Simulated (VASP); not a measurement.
Zr2Al3N, 6 atoms in the cell. It takes space group Cmmm (No. 65, orthorhombic). Conventional cell: a = 5.276 Å, b = 13.904 Å, c = 2.823 Å, α = 90.00°, β = 90.00°, γ = 90.00°. Within 3.7 Å of Zr (site symmetry m2m) lie 5 Al at 2.81 to 3.14 Å and 4 Zr at 2.82 to 2.96 Å. Al (site symmetry mmm) has 2 N at 2.64 Å and 10 Al at 2.82 to 3.27 Å and 4 Zr at 3.14 Å within 3.5 Å. Al (site symmetry m2m) has 2 N at 1.94 Å and 1 Al at 2.66 Å within 2.7 Å. N (site symmetry mmm) has 6 Al at 1.94 to 2.64 Å within 2.7 Å. 

* Program: VASP 6.6.1
* Task: single point
* Functional: PBE
* Potentials or basis: VASP PAW PBE potentials, release 64 (Zr_sv, Al, N)
* Cutoff: 600 eV
* k mesh: 8 × 8 × 14
* Occupations: gaussian, width 0.1 eV
* Spin: no spin polarisation
* Dipole correction: no
* Further INCAR settings: ALGO = Normal; EDIFF = 1e-06; NBANDS = 28

Potentials or basis: VASP PAW PBE potentials, release 64 (Zr_sv, Al, N).

Launch:

```bash
$ cat potpaw_PBE.64/Zr_sv/POTCAR potpaw_PBE.64/Al/POTCAR potpaw_PBE.64/N/POTCAR > POTCAR
$ mpirun -np 1 vasp_std > vasp.out
```

Hardware: 1 thread of Oxide Virtual Turin-like Processor, with other jobs on the host.

Question: How long does it take, and how much memory?

Answer: Wall time 14 min on 1 thread of Oxide Virtual Turin-like Processor, on a shared host, peak memory 0.64 GiB. Counts: scf iterations 14, k points 168.
